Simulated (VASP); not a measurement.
Set up this calculation in VASP 6.6.1, as the native input.

```
Task                   : single point
Functional             : PBEsol
Potentials or basis    : VASP PAW PBE potentials, release 64 (Sn_d, Te)
Cutoff                 : 500 eV
k mesh                 : 6 × 6 × 6
Occupations            : fermi-dirac, width 0.05 eV
Spin                   : no spin polarisation
Dipole correction      : no
Further INCAR settings : ALGO = Normal; EDIFF = 1e-06; NBANDS = 17
```

The structure of SnTe lies in POSCAR:

```
SnTe
1.0
    0.0000000000      3.4634677972      3.4634677972
    3.4634677972      0.0000000000      3.4634677972
    3.4634677972      3.4634677972      0.0000000000
Sn Te
1 1
Direct
    0.0000000000      0.0000000000      0.0000000000
    0.7500000000      0.7500000000      0.7500000000
```

These files were run (other wordings do the same):

INCAR

```
PREC = Accurate
ENCUT = 500
EDIFF = 1E-6
ISMEAR = -1
SIGMA = 0.05
LREAL = F
LASPH = T
NELM = 120
ALGO = Normal
ISIF = 2
LWAVE = F
LCHARG = F
GGA = PS
NBANDS = 17
GGA_COMPAT = F
```

KPOINTS

```
Automatic mesh
0
Gamma
  6 6 6
```

Potentials or basis: VASP PAW PBE potentials, release 64 (Sn_d, Te).

Command:

```console
$ cat potpaw_PBE.64/Sn_d/POTCAR potpaw_PBE.64/Te/POTCAR > POTCAR
$ mpirun -np 1 vasp_std > vasp.out
```

It gave:

| Quantity | Value |
| --- | --- |
| Pressure | 2.0 GPa |
| Band gap on the k mesh | zero (bands 10 and 11 overlap by 0.11 eV) |

Caveat: semilocal functionals underestimate gaps, and a narrow one can read as zero; the PAW data sets were made with another functional, which shifts forces and pressure a little; spin-orbit coupling is left out, which moves the levels of the heavy elements.

Wall time 10 s on 1 thread of Intel Xeon 8481C, with other jobs on the host, peak memory 0.2 GiB.
